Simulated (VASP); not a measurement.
Wanted: the native input for a VASP 6.6.1 run.

```
Task                   : electric field gradients
Functional             : PBE
Potentials or basis    : VASP PAW PBE potentials, release 64 (In_d)
Cutoff                 : 520 eV
k mesh                 : 15 × 15 × 15
Occupations            : fermi-dirac, width 0.05 eV
Spin                   : no spin polarisation
Dipole correction      : no
Further INCAR settings : ALGO = Normal; EDIFF = 1e-08; NBANDS = 12
```

The structure of In lies in POSCAR:

```
In
1.0
    0.0000000000      2.3550024304      2.3550024304
    2.3550024304      0.0000000000      2.3550024304
    2.3550024304      2.3550024304      0.0000000000
In
1
Direct
    0.0000000000      0.0000000000      0.0000000000
```

This cell differs from its parent crystal: volume scaled by 0.95.

One way to write it, as run:

INCAR

```
SYSTEM = In
PREC     = Accurate       ! precision mode
ENCUT    = 520            ! plane-wave cutoff, eV
EDIFF    = 1E-8           ! SCF threshold, eV
ISMEAR   = -1             ! smearing method
SIGMA    = 0.05           ! smearing width, eV
LREAL    = .FALSE.        ! projectors in reciprocal space
LASPH    = .TRUE.         ! aspherical terms in the spheres
NELM     = 80             ! most SCF steps
ALGO     = Normal         ! electronic algorithm
ISIF     = 2              ! what is computed and relaxed
LWAVE    = .FALSE.        ! write WAVECAR
LCHARG   = .FALSE.        ! write CHGCAR
GGA      = PE             ! functional
LEFG     = .TRUE.       
NBANDS   = 12             ! bands
```

KPOINTS

```
regular mesh
0
G
  15 15 15
  0 0 0
```

Potentials or basis: VASP PAW PBE potentials, release 64 (In_d).

Command:

```console
$ cat potpaw_PBE.64/In_d/POTCAR > POTCAR
$ mpirun -np 1 vasp_std > vasp.out
```

It gave:

- Pressure: 2.0 GPa

Caveat: without QUAD_EFG the Cq values of the log hold for a quadrupole moment of 1 mb, not for the nuclei.

Run time: 62 s on 1 thread of Intel(R) Xeon(R) Platinum 8259CL CPU @ 2.50GHz (Skylake/Cascade Lake) (shared host), peak memory 0.18 GiB.
